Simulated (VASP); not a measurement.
Here is a VASP 6.6.1 calculation.

File INCAR:

```
ALGO = Normal
EDIFF = 1E-6
ENCUT = 750
GGA = CA
GGA_COMPAT = F
ISIF = 2
ISMEAR = 1
LASPH = T
LCHARG = F
LREAL = F
LWAVE = F
NBANDS = 16
NELM = 120
PREC = Accurate
SIGMA = 0.15
```

File KPOINTS:

```
k-points
0
Gamma
  5 5 1
```

POSCAR

```
LiMg
1.0
    3.1147480000      0.0000000000      0.0000000000
   -1.5573740000      2.6974510000      0.0000000000
    0.0000000000      0.0000000000     15.1688280000
Li Mg
3 3
Direct
    0.3333333333      0.6666666667      0.8306260000
    0.0000000000      0.0000000000      0.6681340000
    0.3333333333      0.6666666667      0.1667760000
    0.0000000000      0.0000000000      0.0015730000
    0.3333333333      0.6666666667      0.5025340000
    0.0000000000      0.0000000000      0.3303550000
```

Potentials or basis: VASP PAW LDA potentials, release 64 (Li_sv, Mg).

Command:

```sh
$ cat potpaw_LDA.64/Li_sv/POTCAR potpaw_LDA.64/Mg/POTCAR > POTCAR
$ mpirun -np 1 vasp_std > vasp.out
```

What does it give for the largest force?

0.276 eV/Å.

Estimate the band gap on the k mesh.

zero (an odd number of electrons rules out a gap without spin polarisation).

Forces in eV/Å, atoms in the order of the input:
```
Li   0.000  0.000  0.036
Li   0.000  0.000  0.081
Li   0.000  0.000 -0.101
Mg   0.000  0.000  0.040
Mg   0.000  0.000 -0.276
Mg   0.000  0.000  0.220
```

Caveat: the k points lie up to 0.47 Å⁻¹ apart, too coarse for converged energies and pressures of a metal.

The LDA single point behind this (6 atoms in its input) took 36 s of wall time on one MPI rank of Intel Xeon 8481C. The host was shared with other jobs.
